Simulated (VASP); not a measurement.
Input of a VASP 6.6.1 run:

File POSCAR:

```
KBr
1.0
    0.0000000000      3.0455625000      3.2925000000
    3.0455625000      0.0000000000      3.2925000000
    3.0455625000      3.0455625000      0.0000000000
K Br
1 1
Direct
    0.0000000000      0.0000000000      0.0000000000
    0.5000000000      0.5000000000      0.5000000000
```

The input INCAR.step1:

```
SYSTEM = KBr
PREC     = Accurate       ! precision mode
ENCUT    = 520            ! plane-wave cutoff, eV
ISMEAR   = 0              ! smearing method
SIGMA    = 0.05           ! smearing width, eV
LREAL    = .False.        ! projectors in reciprocal space
LASPH    = .True.         ! aspherical terms in the spheres
NELM     = 60             ! most SCF steps
NBANDS   = 15             ! bands
GGA      = PE             ! functional
ALGO     = Normal         ! electronic algorithm
EDIFF    = 1E-4           ! SCF threshold, eV
LWAVE    = .True.         ! write WAVECAR
LCHARG   = .False.        ! write CHGCAR
```

Contents of INCAR.step2:

```
SYSTEM = KBr
PREC     = Accurate       ! precision mode
ENCUT    = 520            ! plane-wave cutoff, eV
EDIFF    = 1E-6           ! SCF threshold, eV
ISMEAR   = 0              ! smearing method
SIGMA    = 0.05           ! smearing width, eV
LREAL    = .False.        ! projectors in reciprocal space
LASPH    = .True.         ! aspherical terms in the spheres
NELM     = 60             ! most SCF steps
ALGO     = Normal         ! electronic algorithm
ISIF     = 2              ! what is computed and relaxed
LWAVE    = .False.        ! write WAVECAR
LCHARG   = .True.         ! write CHGCAR
METAGGA  = R2SCAN         ! meta-GGA
LMIXTAU  = .True.       
LELF     = .True.         ! ELF
LVHAR    = .True.       
NBANDS   = 15             ! bands
ISTART   = 1
```

Contents of KPOINTS:

```
Automatic mesh
0
Gamma
  6 6 6
  0 0 0
```

Potentials or basis: VASP PAW PBE potentials, release 64 (K_sv, Br).

Command:

```console
$ cat potpaw_PBE.64/K_sv/POTCAR potpaw_PBE.64/Br/POTCAR > POTCAR
$ cp INCAR.step1 INCAR
$ mpirun -np 1 vasp_std > vasp.out
$ cp INCAR.step2 INCAR
$ mpirun -np 1 vasp_std > vasp.out
```

(1) Estimate the band gap on the k mesh.

(2) What does it give for the pressure?

Answers

(1) 5.51 eV.

(2) 4.5 GPa.

Caveat: the cell differs from its parent crystal (strain -0.0750 x Voigt [1, 1, 0, 0, 0, 0]); the stress differs along the axes, from 1 to 6 GPa; the PAW data sets were made with another functional, which shifts forces and pressure a little.

The r2SCAN single point behind this (2 atoms in its input) needed 86 s of wall time on one MPI rank of AMD EPYC 9R45 (Zen 5). The host was shared with other jobs, which can slow a run.
